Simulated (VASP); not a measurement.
# Sr3Y (Pm-3m) in VASP: single point with LDA

Aim: the single point of Sr3Y with LDA.

All numbers are computed with VASP 6.6.1; they aren't measurements. Logs are shortened: lines on timing, memory, paths and dates and some standing lists are left out, and cuts for length are marked.

## (1) The cell of the first run

It takes space group Pm-3m (No. 221, cubic). The conventional cell has a = 6.038 Å, b = 6.038 Å, c = 6.038 Å, α = 90.00°, β = 90.00°, γ = 90.00°. Within 5.6 Å of Y (site symmetry m-3m) lie 12 Sr at 4.27 Å. Sr (site symmetry 4/mmm) has 4 Y at 4.27 Å and 8 Sr at 4.27 Å within 5.6 Å.

The cell was generated, and may not be a known phase.

## (2) Single point, LDA

The input, INCAR:

```
SYSTEM = Sr3Y
PREC = Accurate ; ENCUT = 400
EDIFF = 1E-6 ; ISMEAR = -1
SIGMA = 0.0816 ; LREAL = .False.
LASPH = .True. ; NELM = 120
ALGO = Normal ; ISIF = 2
LWAVE = .False. ; LCHARG = .False.
NBANDS = 28 ; GGA_COMPAT = .False.
```

The input, KPOINTS:

```
Automatic mesh
0
Gamma
  5 5 5
  0 0 0
```

The input, POSCAR:

```
Sr3Y
1.0
    6.0382738514      0.0000000000      0.0000000000
    0.0000000000      6.0382738514      0.0000000000
    0.0000000000      0.0000000000      6.0382738514
Y Sr
1 3
Direct
    0.0000000000      0.0000000000      0.0000000000
    0.5000000000      0.5000000000      0.0000000000
    0.5000000000      0.0000000000      0.5000000000
    0.0000000000      0.5000000000      0.5000000000
```

Potentials or basis: VASP PAW LDA potentials, release 64 (Y_sv, Sr_sv).

On the command line:

```console
$ cat potpaw_LDA.64/Y_sv/POTCAR potpaw_LDA.64/Sr_sv/POTCAR > POTCAR
$ mpirun -np 1 vasp_std > vasp.out
```

OUTCAR:

```text
SYSTEM = Sr3Y
   PREC = Accurate
   ENCUT = 400
   EDIFF = 1E-6
   ISMEAR = -1
   LREAL = .False.
   LASPH = .True.
   NELM = 120
   ISIF = 2

 ion  position               nearest neighbor table
   1  0.000  0.000  0.000-   2 4.27   3 4.27   4 4.27   3 4.27   4 4.27   2 4.27   4 4.27   4 4.27
                             2 4.27   3 4.27   3 4.27   2 4.27
   2  0.500  0.500  0.000-   1 4.27   3 4.27   4 4.27   3 4.27   4 4.27   1 4.27   3 4.27   3 4.27
                             1 4.27   4 4.27   4 4.27   1 4.27
   3  0.500  0.000  0.500-   1 4.27   2 4.27   4 4.27   1 4.27   2 4.27   2 4.27   4 4.27   2 4.27
                             1 4.27   4 4.27   1 4.27   4 4.27
   4  0.000  0.500  0.500-   1 4.27   2 4.27   3 4.27   1 4.27   2 4.27   1 4.27   3 4.27   1 4.27
                             2 4.27   3 4.27   2 4.27   3 4.27

  LATTYP: Found a simple cubic cell.
 ALAT       =     6.0382738514

  Lattice vectors:

 A1 = (   6.0382738514,   0.0000000000,   0.0000000000)
 A2 = (   0.0000000000,   6.0382738514,   0.0000000000)
 A3 = (   0.0000000000,   0.0000000000,   6.0382738514)

Analysis of symmetry for initial positions (statically):
=====================================================================
 Subroutine PRICEL returns:
 Original cell was already a primitive cell.

 Routine SETGRP: Setting up the symmetry group for a
 simple cubic supercell.

 Subroutine GETGRP returns: Found 48 space group operations
 (whereof 48 operations were pure point group operations)
 out of a pool of 48 trial point group operations.

The static configuration has the point symmetry O_h .

Analysis of symmetry for dynamics (positions and initial velocities):
=====================================================================
 Subroutine PRICEL returns:
 Original cell was already a primitive cell.

 Routine SETGRP: Setting up the symmetry group for a
 simple cubic supercell.

 Subroutine GETGRP returns: Found 48 space group operations
 (whereof 48 operations were pure point group operations)
 out of a pool of 48 trial point group operations.

The dynamic configuration has the point symmetry O_h .

 Subroutine INISYM returns: Found 48 space group operations
 (whereof 48 operations are pure point group operations),
 and found     1 'primitive' translations

----------------------------------------------------------------------------------------

                                     Primitive cell

  volume of cell :     220.1600

  direct lattice vectors                    reciprocal lattice vectors
     6.038273851  0.000000000  0.000000000     0.165610243  0.000000000  0.000000000
     0.000000000  6.038273851  0.000000000     0.000000000  0.165610243  0.000000000
     0.000000000  0.000000000  6.038273851     0.000000000  0.000000000  0.165610243

  length of vectors
     6.038273851  6.038273851  6.038273851     0.165610243  0.165610243  0.165610243

  position of ions in fractional coordinates (direct lattice)
     0.000000000  0.000000000  0.000000000
     0.500000000  0.500000000  0.000000000
     0.500000000  0.000000000  0.500000000
     0.000000000  0.500000000  0.500000000

  ion indices of the primitive-cell ions
   primitive index   ion index
                 1           1
                 2           2
                 3           3
                 4           4

----------------------------------------------------------------------------------------

 KPOINTS: Automatic mesh

Automatic generation of k-mesh.
 Grid dimensions read from file:
 generate k-points for:    5    5    5

 Generating k-lattice:

  Cartesian coordinates                     Fractional coordinates (reciprocal lattice)
     0.033122049  0.000000000  0.000000000     0.200000000  0.000000000  0.000000000
     0.000000000  0.033122049  0.000000000     0.000000000  0.200000000  0.000000000
     0.000000000  0.000000000  0.033122049     0.000000000  0.000000000  0.200000000

  Length of vectors
     0.033122049  0.033122049  0.033122049

  Shift w.r.t. Gamma in fractional coordinates (k-lattice)
     0.000000000  0.000000000  0.000000000

 Subroutine IBZKPT returns following result:
 ===========================================

 Found     10 irreducible k-points:

 Following reciprocal coordinates:
            Coordinates               Weight
  0.000000  0.000000  0.000000      1.000000
  0.200000  0.000000  0.000000      6.000000
  0.400000  0.000000  0.000000      6.000000
  0.200000  0.200000  0.000000     12.000000
  0.400000  0.200000  0.000000     24.000000
  0.400000  0.400000  0.000000     12.000000
  0.200000  0.200000  0.200000      8.000000
  0.400000  0.200000  0.200000     24.000000
  0.400000  0.400000  0.200000     24.000000
  0.400000  0.400000  0.400000      8.000000
   k-points           NKPTS =     10   k-points in BZ     NKDIM =     10   number of bands    NBANDS=     28
   number of dos      NEDOS =    301   number of ions     NIONS =      4
   total plane-waves  NPLWV =  64000
   dimension x,y,z NGX =    40 NGY =   40 NGZ =   40
   dimension x,y,z NGXF=    80 NGYF=   80 NGZF=   80
   ions per type =               1   3
   NGX,Y,Z   is equivalent  to a cutoff of  11.01, 11.01, 11.01 a.u.
   NGXF,Y,Z  is equivalent  to a cutoff of  22.03, 22.03, 22.03 a.u.
 SYSTEM =  Sr3Y
   PREC   = accura    normal or accurate (medium, high low for compatibility)
   ISTART =      0    job   : 0-new  1-cont  2-samecut
   ICHARG =      2    charge: 1-file 2-atom 10-const
   ISPIN  =      1    spin polarized calculation?
   LNONCOLLINEAR =      F non collinear calculations
   LSORBIT =      F    spin-orbit coupling
   LASPH  =      T    aspherical Exc in radial PAW
   ENCUT  =  400.0 eV  29.40 Ry    5.42 a.u.   9.85  9.85  9.85*2*pi/ulx,y,z
   NELM   =    120;   NELMIN=  2; NELMDL= -5     # of ELM steps
   EDIFF  = 0.1E-05   stopping-criterion for ELM
   LREAL  =      F    real-space projection
   EDIFFG = 0.1E-04   stopping-criterion for IOM
   NSW    =      0    number of steps for IOM
   IBRION =     -1    ionic relax: 0-MD 1-quasi-New 2-CG
   NFREE  =      0    steps in history (QN), initial steepest desc. (CG)
   ISIF   =      2    stress and relaxation
   ISYM   =      2    0-nonsym 1-usesym 2-fastsym
   POTIM  = 0.5000    time-step for ionic-motion
   TEBEG  =    0.0;   TEEND  =   0.0 temperature during run
   PSTRESS=    0.0 pullay stress
   NELECT =      41.0000    total number of electrons
   NUPDOWN=      -1.0000    fix difference up-down
   EMIN   =  10.00;   EMAX   =-10.00  energy-range for DOS
   EFERMI =   0.00;   METHOD = LEGACY
   ISMEAR =    -1;   SIGMA  =   0.08  broadening in eV -4-tet -1-fermi 0-gaus
   EFERMI_NEDOS =   21; number of points for ismear=-14 and -15
   IALGO  =     38    algorithm
   IMIX   =      4    mixing-type and parameters
     AMIX     =   0.40;   BMIX     =  1.00
     AMIX_MAG =   1.60;   BMIX_MAG =  1.00
  volume/ion in A,a.u.               =      55.04       371.43
  Fermi-wavevector in a.u.,A,eV,Ry     =   0.934882  1.766670 11.891543  0.874004
  Thomas-Fermi vector in A             =   2.061732
   LORBIT       =      0    0 simple, 1 ext, 2 COOP (PROOUT), +10 PAW based schemes
   GGA     = CA    functional components
   LHFCALC =     F    Hartree Fock is set to
   AEXX    =    0.0000 exact exchange contribution
   IVDW    =     0    specifies the selected vdW correction
   LEPSILON=     F    determine dielectric tensor
   LRPA    =     F    only Hartree local field effects (RPA)
 non-spin polarized calculation
  energy-cutoff  :      400.00
  volume of cell :      220.16
 maximum number of plane-waves:      4016
 NGX is ok and might be reduce to    40
   NGX = 19   NGY = 19   NGZ = 19

 number of electron      40.9999996 magnetization

 Free energy of the ion-electron system (eV)
  ---------------------------------------------------
  ext. energy  EPLUGINS =         0.00000000
  ---------------------------------------------------
  free energy    TOTEN  =       -11.26619654 eV

  energy without entropy =      -11.06004701  energy(sigma->0) =      -11.16312178

 E-fermi :   1.2272     XC(G=0):  -7.6134

 val. band max:        1.1924528098   @ k =   0.4000   0.0000   0.0000
 cond. band min:       1.2568449420   @ k =   0.0000   0.0000   0.0000
 fundamental gap:      0.0643921322
 Fermi energy:         1.2271716163

 k-point     1 :       0.0000    0.0000    0.0000
  band No.  band energies     occupation
      1     -42.7416      2.00000
      2     -35.1036      2.00000
      3     -35.0893      2.00000
      4     -35.0893      2.00000
      5     -22.7677      2.00000
      6     -22.7677      2.00000
[... 20 lines left out ...]
     27       3.1060      0.00000
     28       3.1060      0.00000

 k-point     2 :       0.2000    0.0000    0.0000
  band No.  band energies     occupation
      1     -42.7416      2.00000
      2     -35.1024      2.00000
      3     -35.0905      2.00000
      4     -35.0893      2.00000
      5     -22.7679      2.00000
      6     -22.7677      2.00000
[... 20 lines left out ...]
     27       2.9018      0.00000
     28       3.2087      0.00000

 k-point     3 :       0.4000    0.0000    0.0000
  band No.  band energies     occupation
      1     -42.7416      2.00000
      2     -35.0996      2.00000
      3     -35.0933      2.00000
      4     -35.0893      2.00000
      5     -22.7680      2.00000
      6     -22.7677      2.00000
[... 20 lines left out ...]
     27       2.5159      0.00000
     28       3.2772      0.00000

 k-point     4 :       0.2000    0.2000    0.0000
  band No.  band energies     occupation
      1     -42.7416      2.00000
      2     -35.1013      2.00000
      3     -35.0910      2.00000
      4     -35.0900      2.00000
      5     -22.7679      2.00000
      6     -22.7678      2.00000
[... 20 lines left out ...]
     27       2.7422      0.00000
     28       3.1859      0.00000

 k-point     5 :       0.4000    0.2000    0.0000
  band No.  band energies     occupation
      1     -42.7416      2.00000
      2     -35.0987      2.00000
      3     -35.0933      2.00000
      4     -35.0902      2.00000
      5     -22.7680      2.00000
      6     -22.7678      2.00000
[... 20 lines left out ...]
     27       2.4176      0.00000
     28       3.0368      0.00000

 k-point     6 :       0.4000    0.4000    0.0000
  band No.  band energies     occupation
      1     -42.7416      2.00000
      2     -35.0964      2.00000
      3     -35.0936      2.00000
      4     -35.0922      2.00000
      5     -22.7681      2.00000
      6     -22.7681      2.00000
[... 20 lines left out ...]
     27       2.2599      0.00001
     28       2.7650      0.00000

 k-point     7 :       0.2000    0.2000    0.2000
  band No.  band energies     occupation
      1     -42.7416      2.00000
      2     -35.1003      2.00000
      3     -35.0910      2.00000
      4     -35.0910      2.00000
      5     -22.7679      2.00000
      6     -22.7679      2.00000
[... 20 lines left out ...]
     27       2.6434      0.00000
     28       3.2435      0.00000

 k-point     8 :       0.4000    0.2000    0.2000
  band No.  band energies     occupation
      1     -42.7416      2.00000
      2     -35.0979      2.00000
      3     -35.0933      2.00000
      4     -35.0910      2.00000
      5     -22.7681      2.00000
      6     -22.7679      2.00000
[... 20 lines left out ...]
     27       2.3915      0.00000
     28       3.2309      0.00000

 k-point     9 :       0.4000    0.4000    0.2000
  band No.  band energies     occupation
      1     -42.7416      2.00000
      2     -35.0960      2.00000
      3     -35.0936      2.00000
      4     -35.0926      2.00000
      5     -22.7681      2.00000
      6     -22.7681      2.00000
[... 20 lines left out ...]
     27       2.4528      0.00000
     28       2.9201      0.00000

 k-point    10 :       0.4000    0.4000    0.4000
  band No.  band energies     occupation
      1     -42.7416      2.00000
      2     -35.0950      2.00000
      3     -35.0936      2.00000
      4     -35.0936      2.00000
      5     -22.7682      2.00000
      6     -22.7682      2.00000
[... 20 lines left out ...]
     27       2.6903      0.00000
     28       2.8859      0.00000

------------------------ aborting loop because EDIFF is reached ----------------------------------------

  FORCE on cell =-STRESS in cart. coord.  units (eV):
  Direction    XX          YY          ZZ          XY          YZ          ZX
  --------------------------------------------------------------------------------------
  -------------------------------------------------------------------------------------
  Total       -4.3632162     -4.3632162     -4.3632162     -0.0000000     -0.0000000      0.0000000
  in kB      -31.7525709    -31.7525709    -31.7525709     -0.0000000     -0.0000000      0.0000000
  external PRESSURE =     -31.7525709 kB  Pullay stress =       0.0000000 kB

 VOLUME and BASIS-vectors are now :
 -----------------------------------------------------------------------------
  energy-cutoff  :      400.00
  volume of cell :      220.16
      direct lattice vectors                 reciprocal lattice vectors
     6.038273851  0.000000000  0.000000000     0.165610243  0.000000000  0.000000000
     0.000000000  6.038273851  0.000000000     0.000000000  0.165610243  0.000000000
     0.000000000  0.000000000  6.038273851     0.000000000  0.000000000  0.165610243

 POSITION                                       TOTAL-FORCE (eV/Angst)
 -----------------------------------------------------------------------------------
      0.00000      0.00000      0.00000         0.000000      0.000000      0.000000
      3.01914      3.01914      0.00000         0.000000      0.000000      0.000000
      3.01914      0.00000      3.01914         0.000000      0.000000      0.000000
      0.00000      3.01914      3.01914         0.000000      0.000000      0.000000
 -----------------------------------------------------------------------------------
    total drift:                                0.000000      0.000000     -0.000000

  FREE ENERGIE OF THE ION-ELECTRON SYSTEM (eV)
  ---------------------------------------------------
  free  energy   TOTEN  =       -11.2661965418 eV

  energy  without entropy=      -11.0600470114  energy(sigma->0) =      -11.16312178
```

Wall time 53 s (1 thread of Intel Xeon (Emerald Rapids), shared host); peak memory 0.22 GiB.

Results:

| Quantity | Value |
| --- | --- |
| Free energy | -11.2662 eV |
| Pressure | -3.2 GPa |
| Band gap on the k mesh | zero (an odd number of electrons rules out a gap without spin polarisation) |

Levels at points of the mesh, in eV from the Fermi level:
```
           k point  band 18  band 19  band 20  band 21  band 22  band 23
(0.00, 0.00, 0.00)    -0.75    -0.75    -0.75     0.03     0.03     0.03
```

Caveat: the cell stands under tension.

The gap in the log of VASP goes by the Fermi energy; the results here count the filled bands.